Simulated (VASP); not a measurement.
# Si3Ge5: single point with LDA

The system is Si3Ge5.

```
Si Ge
1.0
     5.52897    0.00000    0.00000
     0.00000    5.52897    0.00000
     0.00000    0.00000    5.52897
Si Ge
3 5
Direct
  0.00246 0.00250 0.00250
  0.00246 0.49750 0.49750
  0.24492 0.25000 0.25000
  0.49732 0.00269 0.49731
  0.49732 0.49731 0.00269
  0.24445 0.75000 0.75000
  0.75553 0.25000 0.75000
  0.75553 0.75000 0.25000
```

```
Program                : VASP 6.6.1
Task                   : single point
Functional             : LDA
Potentials or basis    : VASP PAW LDA potentials, release 64 (Si, Ge_d)
Cutoff                 : 520 eV
k mesh                 : 6 × 6 × 6
Occupations            : gaussian, width 0.02 eV
Spin                   : no spin polarisation
Dipole correction      : no
Further INCAR settings : ALGO = Normal; EDIFF = 1e-06; NBANDS = 51
```

```
Pressure               : 0.1 GPa
Largest force          : 0.008 eV/Å
Band gap on the k mesh : 0.29 eV (least direct gap 0.35 eV)
```

Forces on the atoms (eV/Å):
```
Si   0.003  0.003  0.003
Si   0.003 -0.003 -0.003
Si  -0.006  0.000  0.000
Ge  -0.004  0.004 -0.004
Ge  -0.004 -0.004  0.004
Ge  -0.008  0.000  0.000
Ge   0.008  0.000  0.000
Ge   0.008  0.000  0.000
```

Levels at points of the mesh, in eV from the valence-band top:
```tsv
k point	band 37	band 38	band 39	band 40	band 41	band 42	band 43	band 44	band 45	band 46
(0.00, 0.00, 0.00)	-3.06	-3.02	-0.09	-0.04	0.00	0.35	0.42	0.44	0.62	0.88
(0.50, 0.00, 0.00)	-3.91	-2.23	-2.12	-1.99	-1.87	0.72	1.14	2.82	3.00	4.26
(0.00, 0.50, 0.00)	-3.96	-2.11	-2.11	-1.99	-1.99	0.85	1.02	2.78	2.88	4.24
(0.50, 0.50, 0.00)	-3.89	-1.59	-1.57	-1.45	-1.34	1.86	2.05	2.27	2.34	4.52
(0.00, 0.50, 0.50)	-3.89	-1.69	-1.58	-1.42	-1.28	1.84	2.06	2.27	2.39	4.58
(0.50, 0.50, 0.50)	-1.41	-1.36	-1.27	-1.24	-1.13	0.29	0.43	0.77	1.11	3.18
```

Wall time 12 min on 1 thread of Intel(R) Xeon(R) Processor (Emerald Rapids), with other jobs on the host, peak memory 0.43 GiB.

A k mesh can miss the band edges.
